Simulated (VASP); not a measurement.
# Ga27As26N (a cell with a defect) in VASP: electric field gradients with PBE

Aim: the electric field gradients of Ga27As26N (a cell with a defect) with PBE.

Everything below comes from runs of VASP 6.6.1. Logs are shortened: lines on timing, memory, paths and dates and some standing lists are left out, and cuts for length are marked.

## 1. The cell of the first run

The cell holds a defect, 54 atoms: a = 11.993 Å, b = 11.993 Å, c = 11.993 Å, α = 60.00°, β = 60.00°, γ = 60.00°.

## 2. Electric field gradients, PBE

The input, INCAR:

```
SYSTEM = Ga27As26N
  ALGO = Normal
  EDIFF = 1E-8
  ENCUT = 520
  GGA = PE
  ISIF = 2
  ISMEAR = -1
  LASPH = .TRUE.
  LCHARG = .FALSE.
  LEFG = .TRUE.
  LREAL = Auto
  LUSENCCL = .FALSE.
  LWAVE = .FALSE.
  NBANDS = 276
  NELM = 100
  PREC = Accurate
  SIGMA = 0.01
```

The input, KPOINTS:

```
k-points
0
G
  2 2 2
  0 0 0
```

The input, POSCAR:

```
Ga27As26N
1.0
    0.0000000000      8.4805500000      8.4805500000
    8.4805500000      0.0000000000      8.4805500000
    8.4805500000      8.4805500000      0.0000000000
Ga N As
27 1 26
Direct
    0.0000000000      0.0000000000      0.0000000000
    0.0000000000      0.0000000000      0.3333333333
    0.0000000000      0.0000000000      0.6666666667
    0.0000000000      0.3333333333      0.0000000000
    0.0000000000      0.3333333333      0.3333333333
    0.0000000000      0.3333333333      0.6666666667
    0.0000000000      0.6666666667      0.0000000000
    0.0000000000      0.6666666667      0.3333333333
    0.0000000000      0.6666666667      0.6666666667
    0.3333333333      0.0000000000      0.0000000000
    0.3333333333      0.0000000000      0.3333333333
    0.3333333333      0.0000000000      0.6666666667
    0.3333333333      0.3333333333      0.0000000000
    0.3333333333      0.3333333333      0.3333333333
    0.3333333333      0.3333333333      0.6666666667
    0.3333333333      0.6666666667      0.0000000000
    0.3333333333      0.6666666667      0.3333333333
    0.3333333333      0.6666666667      0.6666666667
    0.6666666667      0.0000000000      0.0000000000
    0.6666666667      0.0000000000      0.3333333333
    0.6666666667      0.0000000000      0.6666666667
    0.6666666667      0.3333333333      0.0000000000
    0.6666666667      0.3333333333      0.3333333333
    0.6666666667      0.3333333333      0.6666666667
    0.6666666667      0.6666666667      0.0000000000
    0.6666666667      0.6666666667      0.3333333333
    0.6666666667      0.6666666667      0.6666666667
    0.0833333333      0.0833333333      0.0833333333
    0.0833333333      0.0833333333      0.4166666667
    0.0833333333      0.0833333333      0.7500000000
    0.0833333333      0.4166666667      0.0833333333
    0.0833333333      0.4166666667      0.4166666667
    0.0833333333      0.4166666667      0.7500000000
    0.0833333333      0.7500000000      0.0833333333
    0.0833333333      0.7500000000      0.4166666667
    0.0833333333      0.7500000000      0.7500000000
    0.4166666667      0.0833333333      0.0833333333
    0.4166666667      0.0833333333      0.4166666667
    0.4166666667      0.0833333333      0.7500000000
    0.4166666667      0.4166666667      0.0833333333
    0.4166666667      0.4166666667      0.4166666667
    0.4166666667      0.4166666667      0.7500000000
    0.4166666667      0.7500000000      0.0833333333
    0.4166666667      0.7500000000      0.4166666667
    0.4166666667      0.7500000000      0.7500000000
    0.7500000000      0.0833333333      0.0833333333
    0.7500000000      0.0833333333      0.4166666667
    0.7500000000      0.0833333333      0.7500000000
    0.7500000000      0.4166666667      0.0833333333
    0.7500000000      0.4166666667      0.4166666667
    0.7500000000      0.4166666667      0.7500000000
    0.7500000000      0.7500000000      0.0833333333
    0.7500000000      0.7500000000      0.4166666667
    0.7500000000      0.7500000000      0.7500000000
```

Potentials or basis: VASP PAW PBE potentials, release 64 (Ga_d, N, As).

Command:

```
$ cat potpaw_PBE.64/Ga_d/POTCAR potpaw_PBE.64/N/POTCAR potpaw_PBE.64/As/POTCAR > POTCAR
$ mpirun -np 1 vasp_std > vasp.out
```

OUTCAR:

```text
SYSTEM = Ga27As26N
   EDIFF = 1E-8
   ENCUT = 520
   GGA = PE
   ISIF = 2
   ISMEAR = -1
   LASPH = .TRUE.
   LREAL = Auto
   NELM = 100
   PREC = Accurate

 ion  position               nearest neighbor table
   1  0.000  0.000  0.000-  30 2.45  34 2.45  46 2.45
   2  0.000  0.000  0.333-  29 2.45  35 2.45  47 2.45
   3  0.000  0.000  0.667-  30 2.45  29 2.45  36 2.45  48 2.45
   4  0.000  0.333  0.000-  31 2.45  33 2.45  49 2.45
   5  0.000  0.333  0.333-  29 2.45  31 2.45  50 2.45  32 2.45
   6  0.000  0.333  0.667-  30 2.45  32 2.45  33 2.45  51 2.45
   7  0.000  0.667  0.000-  34 2.45  31 2.45  36 2.45  52 2.45
   8  0.000  0.667  0.333-  32 2.45  34 2.45  35 2.45  53 2.45
   9  0.000  0.667  0.667-  36 2.45  35 2.45  33 2.45  54 2.45
  10  0.333  0.000  0.000-  37 2.45  39 2.45  43 2.45
  11  0.333  0.000  0.333-  29 2.45  37 2.45  44 2.45  38 2.45
  12  0.333  0.000  0.667-  30 2.45  38 2.45  39 2.45  45 2.45
  13  0.333  0.333  0.000-  31 2.45  37 2.45  42 2.45  40 2.45
  14  0.333  0.333  0.333-  32 2.45  38 2.45  40 2.45  41 2.45
  15  0.333  0.333  0.667-  33 2.45  39 2.45  41 2.45  42 2.45
  16  0.333  0.667  0.000-  34 2.45  40 2.45  43 2.45  45 2.45
[... 9 lines left out ...]
  26  0.667  0.667  0.333-  44 2.45  50 2.45  52 2.45  53 2.45
  27  0.667  0.667  0.667-  54 2.45  51 2.45  53 2.45  45 2.45
  28  0.083  0.083  0.083-
  29  0.083  0.083  0.417-   2 2.45   3 2.45   5 2.45  11 2.45
  30  0.083  0.083  0.750-   3 2.45   1 2.45   6 2.45  12 2.45
  31  0.083  0.417  0.083-   4 2.45   5 2.45   7 2.45  13 2.45
  32  0.083  0.417  0.417-   6 2.45   8 2.45  14 2.45   5 2.45
  33  0.083  0.417  0.750-   4 2.45   6 2.45   9 2.45  15 2.45
  34  0.083  0.750  0.083-   7 2.45   1 2.45   8 2.45  16 2.45
[... 18 lines left out ...]
  53  0.750  0.750  0.417-   8 2.45  20 2.45  26 2.45  27 2.45
  54  0.750  0.750  0.750-  27 2.45  21 2.45  25 2.45   9 2.45

  LATTYP: Found a face centered cubic cell.
 ALAT       =    16.9611000000

  Lattice vectors:

 A1 = (   0.0000000000,   8.4805500000,   8.4805500000)
 A2 = (   8.4805500000,   0.0000000000,   8.4805500000)
 A3 = (   8.4805500000,   8.4805500000,   0.0000000000)

Analysis of symmetry for initial positions (statically):
=====================================================================
 Subroutine PRICEL returns:
 Original cell was already a primitive cell.

 Routine SETGRP: Setting up the symmetry group for a
 face centered cubic supercell.

 Subroutine GETGRP returns: Found 24 space group operations
 (whereof  6 operations were pure point group operations)
 out of a pool of 48 trial point group operations.

The static configuration has the point symmetry C_3v.
 The point group associated with its full space group is T_d .

Analysis of symmetry for dynamics (positions and initial velocities):
=====================================================================
 Subroutine PRICEL returns:
 Original cell was already a primitive cell.

 Routine SETGRP: Setting up the symmetry group for a
 face centered cubic supercell.

 Subroutine GETGRP returns: Found 24 space group operations
 (whereof  6 operations were pure point group operations)
 out of a pool of 48 trial point group operations.

The dynamic configuration has the point symmetry C_3v.
 The point group associated with its full space group is T_d .

 Subroutine INISYM returns: Found 24 space group operations
 (whereof  6 operations are pure point group operations),
 and found     1 'primitive' translations

----------------------------------------------------------------------------------------

                                     Primitive cell

  volume of cell :    1219.8377

  direct lattice vectors                    reciprocal lattice vectors
     0.000000000  8.480550000  8.480550000    -0.058958440  0.058958440  0.058958440
     8.480550000  0.000000000  8.480550000     0.058958440 -0.058958440  0.058958440
     8.480550000  8.480550000  0.000000000     0.058958440  0.058958440 -0.058958440
[... 176 lines left out ...]
   PSTRESS=    0.0 pullay stress
   NELECT =     486.0000    total number of electrons
   NUPDOWN=      -1.0000    fix difference up-down
   EMIN   =  10.00;   EMAX   =-10.00  energy-range for DOS
   EFERMI =   0.00;   METHOD = LEGACY
   ISMEAR =    -1;   SIGMA  =   0.01  broadening in eV -4-tet -1-fermi 0-gaus
   EFERMI_NEDOS =   21; number of points for ismear=-14 and -15
   IALGO  =     38    algorithm
   IMIX   =      4    mixing-type and parameters
     AMIX     =   0.40;   BMIX     =  1.00
     AMIX_MAG =   1.60;   BMIX_MAG =  1.00
  volume/ion in A,a.u.               =      22.59       152.44
  Fermi-wavevector in a.u.,A,eV,Ry     =   1.204628  2.276417 19.743799  1.451128
  Thomas-Fermi vector in A             =   2.340347
   LORBIT       =      0    0 simple, 1 ext, 2 COOP (PROOUT), +10 PAW based schemes
   GGA     = PE    functional components
   LHFCALC =     F    Hartree Fock is set to
   AEXX    =    0.0000 exact exchange contribution
   IVDW    =     0    specifies the selected vdW correction
   LEPSILON=     F    determine dielectric tensor
   LRPA    =     F    only Hartree local field effects (RPA)
 non-spin polarized calculation
  energy-cutoff  :      520.00
  volume of cell :     1219.84
 maximum number of plane-waves:     32916
 NGX is ok and might be reduce to    90

 number of electron     485.9999862 magnetization

 Free energy of the ion-electron system (eV)
  ---------------------------------------------------
  ext. energy  EPLUGINS =         0.00000000
  ---------------------------------------------------
  free energy    TOTEN  =      -223.02498975 eV

  energy without entropy =     -223.02498945  energy(sigma->0) =     -223.02498960

 E-fermi :   3.9265     XC(G=0):  -9.5428

 val. band max:        3.7921171965   @ k =   0.0000   0.0000   0.0000
 cond. band min:       4.0498205804   @ k =   0.0000   0.0000   0.0000
 fundamental gap:      0.2577033839
 Fermi energy:         3.9264620568

 k-point     1 :       0.0000    0.0000    0.0000
  band No.  band energies     occupation
      1     -11.1121      2.00000
      2     -11.1121      2.00000
      3     -11.1121      2.00000
      4     -11.1035      2.00000
      5     -11.0971      2.00000
      6     -11.0971      2.00000
[... 763 lines left out ...]
    254       6.3093      0.00000
    255       6.3213      0.00000
 [bands above 255 left out]

------------------------ aborting loop because EDIFF is reached ----------------------------------------

  FORCE on cell =-STRESS in cart. coord.  units (eV):
  Direction    XX          YY          ZZ          XY          YZ          ZX
  --------------------------------------------------------------------------------------
  -------------------------------------------------------------------------------------
  Total       18.1998951     18.1998951     18.1998951     -0.0000000      0.0000000      0.0000000
  in kB       23.9043762     23.9043762     23.9043762     -0.0000000      0.0000000      0.0000000
  external PRESSURE =      23.9043762 kB  Pullay stress =       0.0000000 kB

 VOLUME and BASIS-vectors are now :
 -----------------------------------------------------------------------------
  energy-cutoff  :      520.00
  volume of cell :     1219.84
      direct lattice vectors                 reciprocal lattice vectors
     0.000000000  8.480550000  8.480550000    -0.058958440  0.058958440  0.058958440
     8.480550000  0.000000000  8.480550000     0.058958440 -0.058958440  0.058958440
     8.480550000  8.480550000  0.000000000     0.058958440  0.058958440 -0.058958440

 POSITION                                       TOTAL-FORCE (eV/Angst)
 -----------------------------------------------------------------------------------
      0.00000      0.00000      0.00000         1.210674      1.210674      1.210674
      2.82685      2.82685      0.00000        -1.210674     -1.210674      1.210674
      5.65370      5.65370      0.00000        -0.000000      0.000000     -0.052692
      2.82685      0.00000      2.82685        -1.210674      1.210674     -1.210674
      5.65370      2.82685      2.82685         0.003738      0.003835      0.003835
      8.48055      5.65370      2.82685        -0.003835     -0.003738      0.003835
[... 46 lines left out ...]
      9.89398      9.89398     12.72082        -0.000000      0.000000      0.003094
     12.72082     12.72082     12.72082         0.002288      0.002288      0.002288
 -----------------------------------------------------------------------------------
    total drift:                                0.000034      0.000034      0.000037

  FREE ENERGIE OF THE ION-ELECTRON SYSTEM (eV)
  ---------------------------------------------------
  free  energy   TOTEN  =      -223.0249897547 eV

  energy  without entropy=     -223.0249894498  energy(sigma->0) =     -223.02498960

 Electric field gradients (V/A^2)
---------------------------------------------------------------------
 ion       V_xx      V_yy      V_zz      V_xy      V_xz      V_yz
---------------------------------------------------------------------
   1       0.000     0.000    -0.000    31.831    31.831    31.831
   2      -0.000    -0.000     0.000    31.831   -31.837   -31.837
   3       0.307     0.307    -0.614     1.360    -0.003    -0.003
   4      -0.000     0.000    -0.000   -31.837    31.831   -31.837
   5       0.333    -0.167    -0.167    -0.048    -0.048     0.072
   6      -0.167     0.333    -0.167    -0.048    -0.078     0.042
[... 46 lines left out ...]
  53      -0.000    -0.000     0.000     0.465     0.000     0.000
  54      -0.000    -0.000    -0.000    -0.157    -0.157    -0.157
---------------------------------------------------------------------

 Electric field gradients after diagonalization (V/A^2)
 (convention: |V_zz| > |V_xx| > |V_yy|)
----------------------------------------------------------------------
 ion       V_xx      V_yy      V_zz     asymmetry (V_yy - V_xx)/ V_zz
----------------------------------------------------------------------
   1     -31.831   -31.831    63.662       0.000
   2     -31.839   -31.831    63.670       0.000
   3      -1.054    -0.614     1.667       0.264
   4     -31.839   -31.831    63.670       0.000
   5      -0.239    -0.105     0.343       0.389
   6      -0.245    -0.098     0.342       0.430
[... 46 lines left out ...]
  53       0.465     0.000    -0.465       1.000
  54       0.157     0.157    -0.313       0.000
----------------------------------------------------------------------

           NMR quadrupolar parameters

 Cq : quadrupolar parameter    Cq=e*Q*V_zz/h
 eta: asymmetry parameters     (V_yy - V_xx)/ V_zz
 Q  : nuclear electric quadrupole moment in mb (millibarn)
----------------------------------------------------------------------
 ion       Cq(MHz)       eta       Q (mb)
----------------------------------------------------------------------
   1       0.154       0.000       1.000
   2       0.154       0.000       1.000
   3       0.004       0.264       1.000
   4       0.154       0.000       1.000
   5       0.001       0.389       1.000
   6       0.001       0.430       1.000
[... 46 lines left out ...]
  53      -0.001       1.000       1.000
  54      -0.001       0.000       1.000
----------------------------------------------------------------------
```

Wall time 2.5 min (1 × NVIDIA H100 80GB with 1 thread of Intel Xeon 8481C, shared host); peak memory 2.2 GiB.

Results:

- Free energy: -223.0250 eV
- Pressure: 2.4 GPa
- Largest force: 2.097 eV/Å
- Band gap on the k mesh: 0.26 eV
- Largest electric field gradient by atom: Ga +63.7, +1.7, +0.3, -0.0 (each value once); N +0.0; As +10.3, +0.1, -0.3, +0.5 (each value once) V/Å²

Forces in eV/Å, atoms in the order of the input:
```
Ga   1.211  1.211  1.211
Ga  -1.211 -1.211  1.211
Ga   0.000  0.000 -0.053
Ga  -1.211  1.211 -1.211
Ga   0.004  0.004  0.004
Ga  -0.004 -0.004  0.004
Ga   0.000 -0.053  0.000
Ga  -0.004  0.004 -0.004
Ga   0.053  0.000  0.000
Ga   1.211 -1.211 -1.211
Ga   0.004  0.004  0.004
Ga  -0.004 -0.004  0.004
Ga   0.004  0.004  0.004
Ga   0.000  0.000  0.000
Ga  -0.004 -0.004  0.004
Ga  -0.004  0.004 -0.004
Ga  -0.004  0.004 -0.004
Ga  -0.005  0.005  0.005
Ga  -0.053  0.000  0.000
Ga   0.004 -0.004 -0.004
Ga   0.000  0.053  0.000
Ga   0.004 -0.004 -0.004
Ga   0.004 -0.004 -0.004
Ga   0.005 -0.005  0.005
Ga   0.000  0.000  0.053
Ga   0.005  0.005 -0.005
Ga  -0.005 -0.005 -0.005
N    0.000  0.000  0.000
As  -0.058 -0.058  0.085
As   0.058  0.058  0.085
As  -0.058  0.085 -0.058
As   0.002 -0.002 -0.002
As  -0.085  0.058 -0.058
As   0.058  0.085  0.058
As  -0.085 -0.058  0.058
As   0.002 -0.002 -0.002
As   0.085 -0.058 -0.058
As  -0.002  0.002 -0.002
As   0.058 -0.085 -0.058
As  -0.002 -0.002  0.002
As   0.002  0.002  0.002
As   0.000  0.000 -0.003
As   0.058 -0.058 -0.085
As   0.000 -0.003  0.000
As   0.003  0.000  0.000
As   0.085  0.058  0.058
As  -0.058 -0.085  0.058
As  -0.002  0.002 -0.002
As  -0.058  0.058 -0.085
As  -0.003  0.000  0.000
As   0.000  0.003  0.000
As  -0.002 -0.002  0.002
As   0.000  0.000  0.003
As   0.002  0.002  0.002
```

Electric field gradients, principal values (V/Å²):
```
 atom    least   middle  greatest (by size)
 1 Ga  -31.831  -31.831              63.662
 2 Ga  -31.831  -31.839              63.670
 3 Ga   -0.614   -1.054               1.667
 4 Ga  -31.831  -31.839              63.670
 5 Ga   -0.105   -0.239               0.343
 6 Ga   -0.098   -0.245               0.342
 7 Ga   -0.614   -1.054               1.667
 8 Ga   -0.098   -0.245               0.342
 9 Ga   -0.614   -1.060               1.674
10 Ga  -31.831  -31.839              63.670
11 Ga   -0.105   -0.239               0.343
12 Ga   -0.098   -0.245               0.342
13 Ga   -0.105   -0.239               0.343
14 Ga    0.003    0.003              -0.006
15 Ga   -0.102   -0.239               0.341
16 Ga   -0.098   -0.245               0.342
17 Ga   -0.102   -0.239               0.341
18 Ga   -0.128   -0.136               0.264
19 Ga   -0.614   -1.054               1.667
20 Ga   -0.098   -0.245               0.342
21 Ga   -0.614   -1.060               1.674
22 Ga   -0.098   -0.245               0.342
23 Ga   -0.102   -0.239               0.341
24 Ga   -0.128   -0.136               0.264
25 Ga   -0.614   -1.060               1.674
26 Ga   -0.128   -0.136               0.264
27 Ga   -0.128   -0.128               0.256
 28 N   -0.001   -0.001               0.002
29 As   -4.375   -5.959              10.334
30 As   -4.375   -5.959              10.334
31 As   -4.375   -5.959              10.334
32 As   -0.065   -0.066               0.131
33 As   -4.375   -5.959              10.333
34 As   -4.375   -5.959              10.334
35 As   -4.375   -5.959              10.333
36 As    0.157    0.157              -0.314
37 As   -4.375   -5.959              10.334
38 As   -0.065   -0.066               0.131
39 As   -4.375   -5.959              10.333
40 As   -0.065   -0.066               0.131
41 As   -0.066   -0.066               0.131
42 As    0.000   -0.465               0.465
43 As   -4.375   -5.959              10.333
44 As    0.000   -0.465               0.465
45 As    0.000   -0.465               0.465
46 As   -4.375   -5.959              10.334
47 As   -4.375   -5.959              10.333
48 As    0.157    0.157              -0.314
49 As   -4.375   -5.959              10.333
50 As    0.000   -0.465               0.465
51 As    0.000   -0.465               0.465
52 As    0.157    0.157              -0.314
53 As    0.000   -0.465               0.465
54 As    0.157    0.157              -0.313
```

Caveat: semilocal functionals underestimate gaps, and a narrow one can read as zero; without QUAD_EFG the Cq values of the log hold for a quadrupole moment of 1 mb, not for the nuclei.
